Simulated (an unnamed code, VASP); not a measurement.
## Two plane-wave programs on BeCd2Se3

```xyz
6
Lattice="5.2654 0.0000 0.0000 0.0000 5.2654 0.0000 0.0000 0.0000 5.1714" Properties=species:S:1:pos:R:3 pbc="T T T"
Be    0.0000    0.0000    2.5857
Cd    0.0000    2.6327    1.2627
Cd    2.6327    0.0000    3.9088
Se    2.6327    2.6327    0.0000
Se    0.0000    0.0000    0.0000
Se    2.6327    2.6327    2.5857
```

Change from the starting cell: species swapped into the Li3MnAs2 type (P-4m2, No. 115).

Alike in both runs: functional PBE; k mesh 8 × 8 × 8; occupations gaussian, width 0.1 eV; no spin polarisation.

The unnamed code relaxed the structure, and its values are those at the end. VASP's run is a single point on that final structure, the one shown.

```csv
,VASP,unnamed code
version,VASP 6.6.1,unnamed code
potentials or method,"VASP PAW PBE potentials, release 64 (Be, Cd, Se)","scalar-relativistic, plane waves, PAW"
plane-wave cutoff (eV),520,420
valence electrons in the cell,44,90
```

The unnamed code gave:

| Quantity | Value |
| --- | --- |
| gap on the k mesh at the Fermi level (eV) | none |
| pressure (GPa) | 0.0 |
| rms of the force components (eV/Å) | 0.000 |

Question: Which values does VASP return?

Answer: gap on the k mesh at the Fermi level (eV): none; pressure (GPa): 0.2; rms of the force components (eV/Å): 0.003.

A gap of «none» marks a metal or a gap that the smearing closes. With one functional, cell and mesh, what is left measures potentials, basis and numerics. VASP's potentials hold 44 valence electrons a cell and the unnamed code's 90, so a difference there can come from the potentials and not from the codes.

Run times:

|  | unnamed code | VASP |
| --- | --- | --- |
| wall time | 142 s | not given |
| run on | 1 thread | 1 core |
| processor | Intel Xeon 6975P-C (Granite Rapids) | Intel Xeon 6975P-C (Granite Rapids) |
| launch command | `dft run input.yaml --threads 1 --pin off --max-ram 2560MiB --backend cpu --events-out ev --progress --plain --runs-dir out` | `mpirun -np 1 vasp_std > vasp.out` |

Each run was timed once on a shared host, so it is rough. The unnamed code's time covers its whole relaxation, of 5 steps. The unnamed code was a development build. These times show the scale of the cost.
